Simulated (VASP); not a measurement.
Input of a VASP 6.6.1 run:

The input POSCAR:

```
InGaN2
1.0
    3.4440208163      0.0000000000      0.0000000000
   -1.7220104031      2.9826095133      0.0000000000
    0.0000000000      0.0000000000      5.6246689173
In Ga N
1 1 2
Direct
    0.0000000000      0.0000000000      0.9984020000
    0.6666666667      0.3333333333      0.4953560000
    0.6666666667      0.3333333333      0.1456170000
    0.0000000000      0.0000000000      0.6022240000
```

Contents of INCAR.step1:

```
SYSTEM = InGaN2
  PREC = Accurate
  ENCUT = 660
  ISMEAR = 1
  SIGMA = 0.0506
  LREAL = .FALSE.
  LASPH = .TRUE.
  NELM = 120
  NBANDS = 26
  GGA = PE
  ALGO = Normal
  EDIFF = 1E-5
  LWAVE = .TRUE.
  LCHARG = .FALSE.
  GGA_COMPAT = .FALSE.
```

INCAR.step2

```
SYSTEM = InGaN2
  PREC = Accurate
  ENCUT = 660
  EDIFF = 1E-6
  ISMEAR = 1
  SIGMA = 0.0506
  LREAL = .FALSE.
  LASPH = .TRUE.
  NELM = 120
  ALGO = Normal
  ISIF = 2
  LWAVE = .FALSE.
  LCHARG = .TRUE.
  METAGGA = R2SCAN
  LMIXTAU = .TRUE.
  LELF = .TRUE.
  LVHAR = .TRUE.
  NBANDS = 26
  ISTART = 1
  GGA_COMPAT = .FALSE.
```

KPOINTS

```
regular mesh
0
G
  6 6 3
  0 0 0
```

Potentials or basis: VASP PAW PBE potentials, release 64 (In_d, Ga_d, N).

Command:

```bash
$ cat potpaw_PBE.64/In_d/POTCAR potpaw_PBE.64/Ga_d/POTCAR potpaw_PBE.64/N/POTCAR > POTCAR
$ cp INCAR.step1 INCAR
$ mpirun -np 1 vasp_std > vasp.out
$ cp INCAR.step2 INCAR
$ mpirun -np 1 vasp_std > vasp.out
```

**Question.** What does it give for the largest force?

**Answer.** 0.168 eV/Å.

**Question.** What does it give for the band gap on the k mesh?

**Answer.** 0.36 eV.

Forces in eV/Å, atoms in the order of the input:
```
In   0.000  0.000  0.168
Ga   0.000  0.000 -0.163
N    0.000  0.000 -0.088
N    0.000  0.000  0.082
```

Caveat: the cell stands under tension; semilocal functionals underestimate gaps, and a narrow one can read as zero; the PAW data sets were made with another functional, which shifts forces and pressure a little; spin-orbit coupling is left out, which moves the levels of the heavy elements.

The r2SCAN single point behind this (4 atoms in its input) took 4.7 min on one MPI rank of Intel Xeon 8259CL. The host was shared with other jobs.
